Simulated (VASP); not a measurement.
Input of a VASP 6.6.1 run:

File INCAR:

```
ALGO = Normal
EDIFF = 1E-6
ENCUT = 500
GGA = PS
GGA_COMPAT = False
ISIF = 2
ISMEAR = 0
IVDW = 12
LASPH = True
LCHARG = False
LREAL = False
LWAVE = False
NBANDS = 10
NELM = 120
PREC = Accurate
SIGMA = 0.1
```

The input KPOINTS:

```
k-points
0
Gamma
  22 22 22
```

Contents of POSCAR:

```
Na
1.0
   -1.2624779104      1.2624779104      1.2624779104
    1.2624779104     -1.2624779104      1.2624779104
    1.2624779104      1.2624779104     -1.2624779104
Na
1
Direct
    0.0000000000      0.0000000000      0.0000000000
```

Potentials or basis: VASP PAW PBE potentials, release 64 (Na_pv).

Launch:

```console
$ cat potpaw_PBE.64/Na_pv/POTCAR > POTCAR
$ mpirun -np 1 vasp_std > vasp.out
```

Q: What does it give for the pressure?

A: 201.8 GPa.

Q: Estimate the dispersion energy per atom.

A: -0.735 eV.

Caveat: the cell stands under pressure; the PAW data sets were made with another functional, which shifts forces and pressure a little.

Timing: the PBEsol+D3(BJ) single point behind this needed 15 s on one MPI rank of Intel Xeon 8481C. The host was shared with other jobs.
